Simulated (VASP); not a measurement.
# TaAs3 (R3m) in VASP: single point with PBE

Aim: the single point of TaAs3 with PBE.

All numbers are computed with VASP 6.6.1; they aren't measurements. Logs are shortened: lines on timing, memory, paths and dates and some standing lists are left out, and cuts for length are marked.

### Step 1. The cell of the first run

Symmetry: R3m, No. 160, trigonal system. Conventional cell: a = 3.522 Å, b = 3.522 Å, c = 22.017 Å, α = 90.00°, β = 90.00°, γ = 120.00°. Ta (site symmetry 3m) has 7 As at 2.61 to 3.36 Å and 6 Ta at 3.52 Å within 3.6 Å. Within 3.6 Å of As (site symmetry 3m) lie 12 As at 2.58 to 3.52 Å and 1 Ta at 3.36 Å. As (site symmetry 3m) has 9 As at 2.58 to 3.52 Å and 3 Ta at 2.70 Å within 3.6 Å. Within 3.6 Å of As (site symmetry 3m) lie 3 Ta at 2.61 Å and 9 As at 3.10 to 3.52 Å.

The cell was generated, and may not be a known phase.

### Step 2. Single point, PBE

INCAR reads:

```
SYSTEM = TaAs3
PREC = Accurate
ENCUT = 500
EDIFF = 1E-6
ISMEAR = 0
SIGMA = 0.1
LREAL = .FALSE.
LASPH = .TRUE.
NELM = 120
ALGO = Normal
ISIF = 2
LWAVE = .FALSE.
LCHARG = .FALSE.
GGA = PE
NBANDS = 21
GGA_COMPAT = .FALSE.
```

KPOINTS reads:

```
Automatic mesh
0
G
  6 6 6
  0 0 0
```

POSCAR reads:

```
TaAs3
1.0
    1.7609771517      1.0167006326      7.3390256397
   -1.7609771517      1.0167006326      7.3390256397
    0.0000000000     -2.0334012652      7.3390256397
Ta As
1 3
Direct
    0.6107534987      0.6107534987      0.6107534987
    0.7632841862      0.7632841862      0.7632841862
    0.0245866104      0.0245866104      0.0245866104
    0.2028766946      0.2028766946      0.2028766946
```

Potentials or basis: VASP PAW PBE potentials, release 64 (Ta_pv, As).

The run is started by

```sh
$ cat potpaw_PBE.64/Ta_pv/POTCAR potpaw_PBE.64/As/POTCAR > POTCAR
$ mpirun -np 1 vasp_std > vasp.out
```

OUTCAR:

```text
SYSTEM = TaAs3
   PREC = Accurate
   ENCUT = 500
   EDIFF = 1E-6
   ISMEAR = 0
   LREAL = .FALSE.
   LASPH = .TRUE.
   NELM = 120
   ISIF = 2
   GGA = PE

 ion  position               nearest neighbor table
   1  0.611  0.611  0.611-   4 2.61   4 2.61   4 2.61   3 2.70   3 2.70   3 2.70
   2  0.763  0.763  0.763-   3 2.58   3 2.58   3 2.58
   3  0.025  0.025  0.025-   2 2.58   2 2.58   2 2.58   1 2.70   1 2.70   1 2.70
   4  0.203  0.203  0.203-   1 2.61   1 2.61   1 2.61

  LATTYP: Found a trigonal (rhomboedric) cell.
 ALAT       =     7.6155116732
 COS(alpha) =     0.8930602261

  Lattice vectors:

 A1 = (   1.7609771517,   1.0167006326,   7.3390256397)
 A2 = (  -1.7609771517,   1.0167006326,   7.3390256397)
 A3 = (   0.0000000000,  -2.0334012652,   7.3390256397)

Analysis of symmetry for initial positions (statically):
=====================================================================
 Subroutine PRICEL returns:
 Original cell was already a primitive cell.

 Routine SETGRP: Setting up the symmetry group for a
 trigonal (rhombohedral) supercell.

 Subroutine GETGRP returns: Found  6 space group operations
 (whereof  6 operations were pure point group operations)
 out of a pool of 12 trial point group operations.

The static configuration has the point symmetry C_3v.

Analysis of symmetry for dynamics (positions and initial velocities):
=====================================================================
 Subroutine PRICEL returns:
 Original cell was already a primitive cell.

 Routine SETGRP: Setting up the symmetry group for a
 trigonal (rhombohedral) supercell.

 Subroutine GETGRP returns: Found  6 space group operations
 (whereof  6 operations were pure point group operations)
 out of a pool of 12 trial point group operations.

The dynamic configuration has the point symmetry C_3v.

 Subroutine INISYM returns: Found  6 space group operations
 (whereof  6 operations are pure point group operations),
 and found     1 'primitive' translations

----------------------------------------------------------------------------------------

                                     Primitive cell

  volume of cell :      78.8382

  direct lattice vectors                    reciprocal lattice vectors
     1.760977152  1.016700633  7.339025640     0.283933269  0.163928950  0.045419290
    -1.760977152  1.016700633  7.339025640    -0.283933269  0.163928950  0.045419290
     0.000000000 -2.033401265  7.339025640     0.000000000 -0.327857899  0.045419290

  length of vectors
     7.615511673  7.615511673  7.615511673     0.330988994  0.330988994  0.330988994

  position of ions in fractional coordinates (direct lattice)
     0.610753499  0.610753499  0.610753499
     0.763284186  0.763284186  0.763284186
     0.024586610  0.024586610  0.024586610
     0.202876695  0.202876695  0.202876695

  ion indices of the primitive-cell ions
   primitive index   ion index
                 1           1
                 2           2
                 3           3
                 4           4

----------------------------------------------------------------------------------------

 KPOINTS: Automatic mesh

Automatic generation of k-mesh.
 Grid dimensions read from file:
 generate k-points for:    6    6    6

 Generating k-lattice:

  Cartesian coordinates                     Fractional coordinates (reciprocal lattice)
     0.047322212  0.027321492  0.007569882     0.166666667 -0.000000000  0.000000000
    -0.047322212  0.027321492  0.007569882    -0.000000000  0.166666667  0.000000000
     0.000000000 -0.054642983  0.007569882     0.000000000  0.000000000  0.166666667

  Length of vectors
     0.055164832  0.055164832  0.055164832

  Shift w.r.t. Gamma in fractional coordinates (k-lattice)
     0.000000000  0.000000000  0.000000000

 Subroutine IBZKPT returns following result:
 ===========================================

 Found     32 irreducible k-points:

 Following reciprocal coordinates:
            Coordinates               Weight
  0.000000  0.000000  0.000000      1.000000
  0.166667  0.000000  0.000000      6.000000
  0.333333  0.000000  0.000000      6.000000
  0.500000  0.000000  0.000000      3.000000
  0.166667  0.166667  0.000000      6.000000
  0.333333  0.166667  0.000000     12.000000
[... 16 lines left out ...]
  0.500000  0.500000  0.166667      6.000000
 -0.333333  0.500000  0.166667     12.000000
 [... further k-points ...]
   k-points           NKPTS =     32   k-points in BZ     NKDIM =     32   number of bands    NBANDS=     21
   number of dos      NEDOS =    301   number of ions     NIONS =      4
   total plane-waves  NPLWV = 175616
   dimension x,y,z NGX =    56 NGY =   56 NGZ =   56
   dimension x,y,z NGXF=   112 NGYF=  112 NGZF=  112
   ions per type =               1   3
   NGX,Y,Z   is equivalent  to a cutoff of  12.22, 12.22, 12.22 a.u.
   NGXF,Y,Z  is equivalent  to a cutoff of  24.45, 24.45, 24.45 a.u.
 SYSTEM =  TaAs3
   PREC   = accura    normal or accurate (medium, high low for compatibility)
   ISTART =      0    job   : 0-new  1-cont  2-samecut
   ICHARG =      2    charge: 1-file 2-atom 10-const
   ISPIN  =      1    spin polarized calculation?
   LNONCOLLINEAR =      F non collinear calculations
   LSORBIT =      F    spin-orbit coupling
   LASPH  =      T    aspherical Exc in radial PAW
   ENCUT  =  500.0 eV  36.75 Ry    6.06 a.u.  13.88 13.88 13.88*2*pi/ulx,y,z
   NELM   =    120;   NELMIN=  2; NELMDL= -5     # of ELM steps
   EDIFF  = 0.1E-05   stopping-criterion for ELM
   LREAL  =      F    real-space projection
   EDIFFG = 0.1E-04   stopping-criterion for IOM
   NSW    =      0    number of steps for IOM
   IBRION =     -1    ionic relax: 0-MD 1-quasi-New 2-CG
   NFREE  =      0    steps in history (QN), initial steepest desc. (CG)
   ISIF   =      2    stress and relaxation
   ISYM   =      2    0-nonsym 1-usesym 2-fastsym
   POTIM  = 0.5000    time-step for ionic-motion
   TEBEG  =    0.0;   TEEND  =   0.0 temperature during run
   PSTRESS=    0.0 pullay stress
   NELECT =      26.0000    total number of electrons
   NUPDOWN=      -1.0000    fix difference up-down
   EMIN   =  10.00;   EMAX   =-10.00  energy-range for DOS
   EFERMI =   0.00;   METHOD = LEGACY
   ISMEAR =     0;   SIGMA  =   0.10  broadening in eV -4-tet -1-fermi 0-gaus
   EFERMI_NEDOS =   21; number of points for ismear=-14 and -15
   IALGO  =     38    algorithm
   IMIX   =      4    mixing-type and parameters
     AMIX     =   0.40;   BMIX     =  1.00
     AMIX_MAG =   1.60;   BMIX_MAG =  1.00
  volume/ion in A,a.u.               =      19.71       133.01
  Fermi-wavevector in a.u.,A,eV,Ry     =   1.131064  2.137401 17.406007  1.279305
  Thomas-Fermi vector in A             =   2.267762
   LORBIT       =      0    0 simple, 1 ext, 2 COOP (PROOUT), +10 PAW based schemes
   GGA     = PE    functional components
   LHFCALC =     F    Hartree Fock is set to
   AEXX    =    0.0000 exact exchange contribution
   IVDW    =     0    specifies the selected vdW correction
   LEPSILON=     F    determine dielectric tensor
   LRPA    =     F    only Hartree local field effects (RPA)
 non-spin polarized calculation
 Gauss-broadening in eV      SIGMA  =   0.10
  energy-cutoff  :      500.00
  volume of cell :       78.84
 maximum number of plane-waves:      2022
   NGX = 27   NGY = 27   NGZ = 27

 number of electron      26.0000000 magnetization

 Free energy of the ion-electron system (eV)
  ---------------------------------------------------
  ext. energy  EPLUGINS =         0.00000000
  ---------------------------------------------------
  free energy    TOTEN  =       -25.62325053 eV

  energy without entropy =      -25.61736674  energy(sigma->0) =      -25.62030863

 E-fermi :   6.0762     XC(G=0): -10.8405

 val. band max:        6.0754794993   @ k =   0.3333   0.0000   0.0000
 cond. band min:       6.0843851144   @ k =   0.5000   0.0000   0.0000
 fundamental gap:      0.0089056151
 Fermi energy:         6.0762098433

 k-point     1 :       0.0000    0.0000    0.0000
  band No.  band energies     occupation
      1     -28.9912      2.00000
      2     -28.9311      2.00000
      3     -28.9311      2.00000
      4      -8.9973      2.00000
      5      -5.6821      2.00000
      6      -4.3444      2.00000
[... 13 lines left out ...]
     20      10.4820      0.00000
     21      12.1620      0.00000

 k-point     2 :       0.1667    0.0000    0.0000
  band No.  band energies     occupation
      1     -28.9836      2.00000
      2     -28.9716      2.00000
      3     -28.9407      2.00000
      4      -8.6028      2.00000
      5      -5.4492      2.00000
      6      -4.0246      2.00000
[... 13 lines left out ...]
     20      10.6711      0.00000
     21      12.5932      0.00000

 k-point     3 :       0.3333    0.0000    0.0000
  band No.  band energies     occupation
      1     -29.0519      2.00000
      2     -28.9680      2.00000
      3     -28.9598      2.00000
      4      -7.4989      2.00000
      5      -4.9236      2.00000
      6      -3.7171      2.00000
[... 13 lines left out ...]
     20      11.5794      0.00000
     21      12.3240      0.00000
[... 457 lines left out ...]
 k-point    23 :       0.5000    0.5000    0.1667
  band No.  band energies     occupation
      1     -29.0519      2.00000
      2     -28.9680      2.00000
      3     -28.9598      2.00000
      4      -7.4730      2.00000
      5      -5.0022      2.00000
      6      -3.7413      2.00000
[... 13 lines left out ...]
     20      10.6504      0.00000
     21      12.2722      0.00000

 k-point    24 :      -0.3333    0.5000    0.1667
  band No.  band energies     occupation
      1     -29.0709      2.00000
      2     -28.9902      2.00000
      3     -28.9603      2.00000
      4      -6.5580      2.00000
      5      -4.5164      2.00000
      6      -4.2578      2.00000
[... 13 lines left out ...]
     20      11.3132      0.00000
     21      12.8515      0.00000

 [... further k-points ...]

------------------------ aborting loop because EDIFF is reached ----------------------------------------

  FORCE on cell =-STRESS in cart. coord.  units (eV):
  Direction    XX          YY          ZZ          XY          YZ          ZX
  --------------------------------------------------------------------------------------
  -------------------------------------------------------------------------------------
  Total        0.0517365      0.0517365      0.0797861      0.0000000      0.0000000      0.0000000
  in kB        1.0514086      1.0514086      1.6214412      0.0000000      0.0000000      0.0000000
  external PRESSURE =       1.2414195 kB  Pullay stress =       0.0000000 kB

 VOLUME and BASIS-vectors are now :
 -----------------------------------------------------------------------------
  energy-cutoff  :      500.00
  volume of cell :       78.84
      direct lattice vectors                 reciprocal lattice vectors
     1.760977152  1.016700633  7.339025640     0.283933269  0.163928950  0.045419290
    -1.760977152  1.016700633  7.339025640    -0.283933269  0.163928950  0.045419290
     0.000000000 -2.033401265  7.339025640     0.000000000 -0.327857899  0.045419290

 POSITION                                       TOTAL-FORCE (eV/Angst)
 -----------------------------------------------------------------------------------
      0.00000      0.00000     13.44701         0.000000     -0.000000      0.012389
      0.00000      0.00000     16.80529         0.000000     -0.000000      0.006232
      0.00000      0.00000      0.54133         0.000000     -0.000000     -0.002874
      0.00000      0.00000      4.46675         0.000000      0.000000     -0.015746
 -----------------------------------------------------------------------------------
    total drift:                               -0.000000     -0.000000      0.000256

  FREE ENERGIE OF THE ION-ELECTRON SYSTEM (eV)
  ---------------------------------------------------
  free  energy   TOTEN  =       -25.6232505275 eV

  energy  without entropy=      -25.6173667368  energy(sigma->0) =      -25.62030863
```

It took 2.5 min on 1 thread of Intel Xeon 8481C, shared host; peak memory 0.42 GiB.

Results:

```yaml
Free_energy: -25.6233 eV
Pressure: 0.1 GPa
Largest_force: 0.016 eV/Å
Band_gap_on_the_k_mesh: zero (bands 13 and 14 overlap by 0.71 eV)
```

Forces in eV/Å, atoms in the order of the input:
```
Ta   0.000  0.000  0.012
As   0.000  0.000  0.006
As   0.000  0.000 -0.003
As   0.000  0.000 -0.016
```

Levels at points of the mesh, in eV from the Fermi level:
```csv
k point,band 11,band 12,band 13,band 14,band 15,band 16
"(0.00, 0.00, 0.00)",-0.66,-0.66,0.31,0.53,0.53,2.23
"(0.50, 0.00, 0.00)",-3.31,-1.02,-0.70,0.01,0.58,2.06
"(0.50, 0.50, 0.00)",-2.36,-1.79,-1.51,0.43,0.77,1.94
"(0.50, 0.50, 0.50)",-0.34,-0.34,0.64,0.64,0.69,1.66
```

Caveat: spin-orbit coupling is left out, which moves the levels of the heavy elements.
